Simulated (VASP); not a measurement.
WS2: single point with PBEsol+D3(BJ)

System: WS2, a slab with vacuum.

```
CELL_PARAMETERS angstrom
3.12385 0.00000 0.00000
-1.56192 2.70533 0.00000
0.00000 0.00000 25.94000
ATOMIC_POSITIONS crystal
S 0.66667 0.33333 0.30084
S 0.66667 0.33333 0.42184
W 0.33333 0.66667 0.36145
```

```yaml
Program: VASP 6.6.1
Task: single point
Functional: PBEsol
Dispersion: D3(BJ)
Potentials_or_basis: VASP PAW PBE potentials, release 64 (S, W_sv)
Cutoff: 400 eV
k_mesh: 12 × 12 × 1
Occupations: gaussian, width 0.04 eV
Spin: no spin polarisation
```

```
Largest force              : 0.136 eV/Å
Band gap on the k mesh     : 2.00 eV (least direct gap 2.03 eV)
Dispersion energy per atom : -0.252 eV
```

Forces on the atoms (eV/Å):
```
S    0.000  0.000 -0.035
S    0.000  0.000  0.136
W    0.000  0.000 -0.101
```

Levels at points of the mesh, in eV from the valence-band top:
| k point | band 9 | band 10 | band 11 | band 12 | band 13 | band 14 | band 15 | band 16 | band 17 | band 18 |
| --- | --- | --- | --- | --- | --- | --- | --- | --- | --- | --- |
| (0.00, 0.00, 0.00) | -2.84 | -2.27 | -1.53 | -1.53 | -0.21 | 3.05 | 3.05 | 3.22 | 3.22 | 5.16 |
| (0.50, 0.00, 0.00) | -4.58 | -3.45 | -2.25 | -1.14 | -0.99 | 3.11 | 3.49 | 4.11 | 4.92 | 5.25 |

It took 120 s on 1 thread of Intel Xeon 8481C, with other jobs on the host, peak memory 0.26 GiB.

Caveat: the PAW data sets were made with another functional, which shifts forces and pressure a little; spin-orbit coupling is left out, which moves the levels of the heavy elements.
